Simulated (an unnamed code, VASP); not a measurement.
## Two plane-wave programs on Hf3ZrTe8

File INCAR:

```
SYSTEM = Hf3ZrTe8
ALGO = Normal
EDIFF = 1E-6
ENCUT = 500
GGA = PE
GGA_COMPAT = .FALSE.
ISIF = 2
ISMEAR = 0
LASPH = .TRUE.
LCHARG = .FALSE.
LREAL = .FALSE.
LWAVE = .FALSE.
NBANDS = 57
NELM = 120
PREC = Accurate
SIGMA = 0.1
```

The input KPOINTS:

```
k-points
0
G
  4 2 4
  0 0 0
```

POSCAR

```
Hf3ZrTe8
1.0
    6.8905005000      0.0000000000      0.0000000000
    0.0000000000      7.9532401000      0.0000000000
   -0.0014600000      0.0000000000      7.1708660000
Zr Hf Te
1 3 8
Direct
    0.0000000000      0.5000000000      0.0000000000
    0.0000000000      0.0000000000      0.0000000000
    0.5000000000      0.2504320000      0.0000000000
    0.5000000000      0.7495680000      0.0000000000
    0.8322070000      0.2484820000      0.2482240000
    0.3354570000      0.5000000000      0.2484310000
    0.8322070000      0.7515180000      0.2482240000
    0.3330780000      0.0000000000      0.2469000000
    0.1677930000      0.2484820000      0.7517760000
    0.6645430000      0.5000000000      0.7515690000
    0.1677930000      0.7515180000      0.7517760000
    0.6669220000      0.0000000000      0.7531000000
```

Input for the unnamed code:

```yaml
crystal:
  lattice:
    - [6.8905005, 0.0, 0.0]
    - [0.0, 7.9532401, 0.0]
    - [-0.00146, 0.0, 7.170866]
  atoms:
    - { symbol: Zr, position: [0.0, 0.5, 0.0] }
    - { symbol: Hf, position: [0.0, 0.0, 0.0] }
    - { symbol: Hf, position: [0.5, 0.250432, 0.0] }
    - { symbol: Hf, position: [0.5, 0.749568, 0.0] }
    - { symbol: Te, position: [0.832207, 0.248482, 0.248224] }
    - { symbol: Te, position: [0.335457, 0.5, 0.248431] }
    - { symbol: Te, position: [0.832207, 0.751518, 0.248224] }
    - { symbol: Te, position: [0.333078, 0.0, 0.2469] }
    - { symbol: Te, position: [0.167793, 0.248482, 0.751776] }
    - { symbol: Te, position: [0.664543, 0.5, 0.751569] }
    - { symbol: Te, position: [0.167793, 0.751518, 0.751776] }
    - { symbol: Te, position: [0.666922, 0.0, 0.7531] }
basis:
  ecutwfc: 420
kpoints:
  mp_grid: { grid: [4, 2, 4] }
hamiltonian:
  xc: pbe
scf:
  occupations: { method: gaussian, width: 0.1 }
  lower_state_search: "off"
output:
  forces: true
  stress: true
  eigenvalues: true
```

Alike in both runs: task single point; functional PBE; k mesh 4 × 2 × 4; occupations gaussian, width 0.1 eV; no spin polarisation.

|  | VASP | unnamed code |
| --- | --- | --- |
| version | VASP 6.6.1 | unnamed code |
| potentials or method | VASP PAW PBE potentials, release 64 (Zr_sv, Hf_pv, Te) | scalar-relativistic, plane waves, PAW |
| plane-wave cutoff (eV) | 500 | 420 |
| valence electrons in the cell | 90 | 218 |

|  | VASP | unnamed code | unnamed code less VASP |
| --- | --- | --- | --- |
| gap on the k mesh at the Fermi level (eV) | none | none | - |
| pressure (GPa) | -0.2 | -0.1 | +0.12 |
| traceless stress, the component that is largest in VASP (GPa) | -0.64 | -0.64 | +0.004 |
| rms of the force components (eV/Å) | 0.016 | 0.017 | +0.0011 |

Atom by atom the forces differ by 0.010 eV/Å (rms over components). A gap of «none» marks a metal or a gap that the smearing closes. VASP's potentials hold 90 valence electrons a cell and the unnamed code's 218, so a difference there can come from the potentials and not from the codes.

The k mesh is coarse, so the values compare programs but aren't converged. Neither program's run includes spin-orbit coupling.

Cost of the runs:

- unnamed code: 15 s of wall time on 4 threads of an Arm Neoverse V2, started by `dft run input.yaml --threads 4 --pin off --max-ram 8192MiB --backend cpu --events-out ev --progress --plain --runs-dir out`.

Each time is that of a single run on a shared host, so it is rough. A run may also have computed things that aren't shown. The unnamed code was a development build. These times show the scale of the cost.
